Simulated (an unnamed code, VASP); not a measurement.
**SiS3 in VASP and in the unnamed code**

The input POSCAR:

```
SiS3
1.0
    4.2405701830      0.0000000000      0.0000000000
    0.0000000000      4.2405701830      0.0000000000
    0.0000000000      0.0000000000      4.2405701830
Si S
1 3
Direct
    0.0000000000      0.0000000000      0.0000000000
    0.0000000000      0.5000000000      0.5000000000
    0.5000000000      0.0000000000      0.5000000000
    0.5000000000      0.5000000000      0.0000000000
```

The input INCAR.step1:

```
ALGO     = Normal         # electronic algorithm
EDIFF    = 1E-4           # SCF threshold, eV
ENCUT    = 600            # plane-wave cutoff, eV
GGA      = PE             # functional
ISMEAR   = 0              # smearing method
LASPH    = True           # aspherical terms in the spheres
LCHARG   = False          # write CHGCAR
LREAL    = False          # projectors in reciprocal space
LWAVE    = True           # write WAVECAR
NELM     = 80             # most SCF steps
PREC     = Accurate       # precision mode
SIGMA    = 0.1            # smearing width, eV
```

File INCAR.step2:

```
ALGO     = Normal         # electronic algorithm
EDIFF    = 1E-6           # SCF threshold, eV
EDIFFG   = -0.04          # ionic threshold
ENCUT    = 600            # plane-wave cutoff, eV
IBRION   = 2              # ionic algorithm
ISIF     = 3              # what is computed and relaxed
ISMEAR   = 0              # smearing method
ISTART   = 1            
LASPH    = True           # aspherical terms in the spheres
LCHARG   = False          # write CHGCAR
LMIXTAU  = True         
LREAL    = False          # projectors in reciprocal space
LWAVE    = False          # write WAVECAR
METAGGA  = R2SCAN         # meta-GGA
NELM     = 80             # most SCF steps
NSW      = 90             # ionic steps
PREC     = Accurate       # precision mode
SIGMA    = 0.1            # smearing width, eV
```

Contents of KPOINTS:

```
k-points
0
Gamma
  4 4 4
```

Input for the unnamed code:

```yaml
crystal:
  lattice:
    - [4.240570183, 0.0, 0.0]
    - [0.0, 4.240570183, 0.0]
    - [0.0, 0.0, 4.240570183]
  atoms:
    - { symbol: Si, position: [0.0, 0.0, 0.0] }
    - { symbol: S, position: [0.0, 0.5, 0.5] }
    - { symbol: S, position: [0.5, 0.0, 0.5] }
    - { symbol: S, position: [0.5, 0.5, 0.0] }
basis:
  ecutwfc: 500
kpoints:
  mp_grid: { grid: [4, 4, 4] }
hamiltonian:
  xc: r2scan
scf:
  occupations: { method: gaussian, width: 0.1 }
  lower_state_search: "off"
output:
  forces: true
  stress: true
  eigenvalues: true
relax:
  adjacent_minimum: "off"
  f_tol: 0.04
  max_steps: 70
  cell: { stress_tol: 0.4 }
```

Alike in both runs: task relaxation of cell and atoms; functional r2SCAN; k mesh 4 × 4 × 4; occupations gaussian, width 0.1 eV; no spin polarisation.

|  | VASP | unnamed code |
| --- | --- | --- |
| version | VASP 6.6.1 | unnamed code |
| potentials or method | VASP PAW PBE potentials, release 64 (Si, S) | scalar-relativistic, plane waves, PAW |
| plane-wave cutoff (eV) | 600 | 500 |
| valence electrons in the cell | 22 | 22 |

```csv
,VASP,unnamed code,unnamed code less VASP
"gap on the k mesh at the Fermi level, each at its own relaxed structure (eV)",none,none,-
relaxed volume (Å³/atom),17.01,16.98,-0.027
relaxed length of the cell vector where the two differ most in proportion (Å),4.082,4.080,-0.0022
```

VASP's potentials were made for PBE, not for r2SCAN. A gap of «none» marks a metal or a gap that the smearing closes.

The k mesh is coarse, so the values compare programs but aren't converged.

How long it took:

|  | VASP | unnamed code |
| --- | --- | --- |
| wall time | not given | 7 s |
| run on | 1 core | 1 thread |
| processor | Intel Xeon 6975P-C (Granite Rapids) | Intel Xeon 6975P-C (Granite Rapids) |
| launch command | `mpirun -np 1 vasp_std > vasp.out` | `dft run input.yaml --threads 1 --pin off --max-ram 2560MiB --backend cpu --events-out ev --progress --plain --runs-dir out` |

Each time is that of a single run on a host shared with other jobs, which can slow it. The unnamed code's time covers its whole relaxation, of 5 steps. The unnamed code was a development build. These times show the scale of the cost.
